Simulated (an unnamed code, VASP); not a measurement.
## KF: VASP beside the unnamed code

Contents of POSCAR:

```
KF
1.0
    3.1788706815      0.0000000000      0.0000000000
    0.0000000000      3.1788706815      0.0000000000
    0.0000000000      0.0000000000      3.1788706815
K F
1 1
Direct
    0.0000000000      0.0000000000      0.0000000000
    0.5000000000      0.5000000000      0.5000000000
```

File INCAR.step1:

```
SYSTEM = KF
PREC = Accurate
ENCUT = 520
EDIFF = 1E-5
ISMEAR = 0
SIGMA = 0.01
LREAL = .False.
LASPH = .True.
NELM = 80
ALGO = Normal
ISIF = 2
LWAVE = .True.
LCHARG = .False.
NBANDS = 15
GGA = PE
```

The input INCAR.step2:

```
SYSTEM = KF
PREC = Accurate
ENCUT = 520
EDIFF = 1E-7
ISMEAR = 0
SIGMA = 0.01
LREAL = .False.
LASPH = .True.
NELM = 80
ALGO = Normal
ISIF = 2
LWAVE = .False.
LCHARG = .False.
GGA = PE
LHFCALC = .True.
AEXX = 0.05
HFSCREEN = 0.1
PRECFOCK = Normal
NBANDS = 15
ISTART = 1
```

The input KPOINTS:

```
regular mesh
0
Gamma
  4 4 4
  0 0 0
```

Input for the unnamed code:

```yaml
crystal:
  lattice:
    - [3.1788706815, 0.0, 0.0]
    - [0.0, 3.1788706815, 0.0]
    - [0.0, 0.0, 3.1788706815]
  atoms:
    - { symbol: K, position: [0.0, 0.0, 0.0] }
    - { symbol: F, position: [0.5, 0.5, 0.5] }
kpoints:
  mp_grid: { grid: [4, 4, 4] }
hamiltonian:
  xc: { exchange: pbe, correlation: pbe, exx: { coeff: 0.05, omega: 0.1 } }
scf:
  occupations: { method: fixed }
  n_extra_bands: 4
output:
  forces: true
  stress: true
  eigenvalues: true
```

Alike in both runs: task single point; functional PBE-based screened hybrid with a share of 0.05 of exact exchange and HFSCREEN = 0.1; k mesh 4 × 4 × 4; no spin polarisation.

```csv
,VASP,unnamed code
version,VASP 6.6.1,unnamed code
potentials or method,"VASP PAW PBE potentials, release 64 (K_sv, F)",plane waves
plane-wave cutoff (eV),520,420
occupations,"gaussian, width 0.01 eV",fixed
valence electrons in the cell,16,16
```

VASP gave:

| Quantity | Value |
| --- | --- |
| gap on the k mesh at the Fermi level (eV) | 7.29 |
| pressure (GPa) | 2.7 |

Q: Estimate the unnamed code's values.

A: gap on the k mesh at the Fermi level (eV): 7.30; pressure (GPa): 2.7.

VASP's potentials were made for PBE, not for PBE-based screened hybrid. The unnamed code's warnings: stress exchange threshold loose, stress scf threshold loose.

The k mesh is coarse, so the values compare programs but aren't converged.

How long it took:

|  | VASP | unnamed code |
| --- | --- | --- |
| wall time | not given | 2.2 s |
| run on | 1 core | 4 threads |
| processor | AMD EPYC 7R13 (Zen 3) | not recorded |
| launch command | `mpirun -np 1 vasp_std > vasp.out` | `dft run input.yaml --threads 4 --pin off --max-ram 3686MiB --backend cpu --events-out ev --progress --plain --runs-dir out` |

Each run was timed once on a shared host, so it is rough. A run may also have computed things that aren't shown. The unnamed code was a development build. These times show the scale of the cost.
